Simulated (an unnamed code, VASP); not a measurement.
# Ir: VASP beside the unnamed code

```
Ir
1.0
     2.86143    0.00000    0.00000
    -1.43072    2.47807    0.00000
     0.00000    0.00000    4.10531
Ir
2
Direct
  0.66667 0.33333 0.75000
  0.33333 0.66667 0.25000
```

Change from the starting cell: strain +0.040 along x and y, -0.080 along z, atoms carried along.

Alike in both runs: task single point; functional r2SCAN; k mesh 18 × 18 × 12; occupations gaussian, width 0.15 eV; no spin polarisation.

```csv
,VASP,unnamed code
version,VASP 6.6.1,unnamed code
potentials or method,"VASP PAW PBE potentials, release 64 (Ir)","scalar-relativistic, plane waves, PAW"
plane-wave cutoff (eV),520,500
valence electrons in the cell,18,34
```

VASP gave:

- gap on the k mesh at the Fermi level (eV): none
- pressure (GPa): 1.7
- traceless stress, the component that is largest in VASP (GPa): 22.73

Task: What did the unnamed code give for the same quantities?

Result: gap on the k mesh at the Fermi level (eV): none; pressure (GPa): -0.7; traceless stress, the component that is largest in VASP (GPa): 22.32.

VASP's potentials were made for PBE, not for r2SCAN. A gap of «none» marks a metal or a gap that the smearing closes. With one functional, cell and mesh, what is left measures potentials, basis and numerics. VASP's potentials hold 18 valence electrons a cell and the unnamed code's 34, so a difference there can come from the potentials and not from the codes.

Spin-orbit coupling is off throughout.

Cost of the runs:

- unnamed code: 28 s of wall time on 1 thread of an Arm Neoverse N1, started by `dft run input.yaml --threads 1 --pin off --max-ram 2560MiB --backend cpu --events-out ev --progress --plain --runs-dir out`.

Each run was timed once on a host shared with other jobs, which can slow it. A run may also have computed things that aren't shown. The unnamed code was a development build.
